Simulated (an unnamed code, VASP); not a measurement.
# Two plane-wave programs on I

```
I
1.0
     4.17445    0.15433    0.00000
     1.78901    3.77482    0.00000
     0.00000    0.00000    9.55399
I
4
Direct
  0.82424 0.17576 0.87705
  0.32424 0.67576 0.62295
  0.17576 0.82424 0.12295
  0.67576 0.32424 0.37705
```

Alike in both runs: functional LDA; k mesh 6 × 6 × 2; no spin polarisation.

The unnamed code relaxed the structure, and its values are those at the end. VASP's run is a single point on that final structure, the one shown.

|  | VASP | unnamed code |
| --- | --- | --- |
| version | VASP 6.6.1 | unnamed code |
| potentials or method | VASP PAW LDA potentials, release 64 (I), cutoff 520 eV | plane waves, PAW |
| occupations | gaussian, width 0.01 eV | fixed |
| valence electrons in the cell | 28 | 68 |

```tsv
	VASP	unnamed code	unnamed code less VASP
pressure (GPa)	0.0	0.0	0.00
```

LDA's correlation is that of Perdew and Zunger in VASP and of Perdew and Wang (1992) in the unnamed code. VASP's potentials hold 28 valence electrons a cell and the unnamed code's 68, so a difference there can come from the potentials and not from the codes.

Spin-orbit coupling is off throughout.

Run times:

|  | unnamed code | VASP |
| --- | --- | --- |
| wall time | 73 s | not given |
| run on | 1 thread | 1 core |
| processor | Arm Neoverse V2 | virtual AMD Turin |
| launch command | not recorded | `mpirun -np 1 vasp_std > vasp.out` |

Each time is that of a single run on a shared host, so it is rough. The unnamed code's time covers its whole relaxation, of 9 steps. The unnamed code was a development build. These times show the scale of the cost.
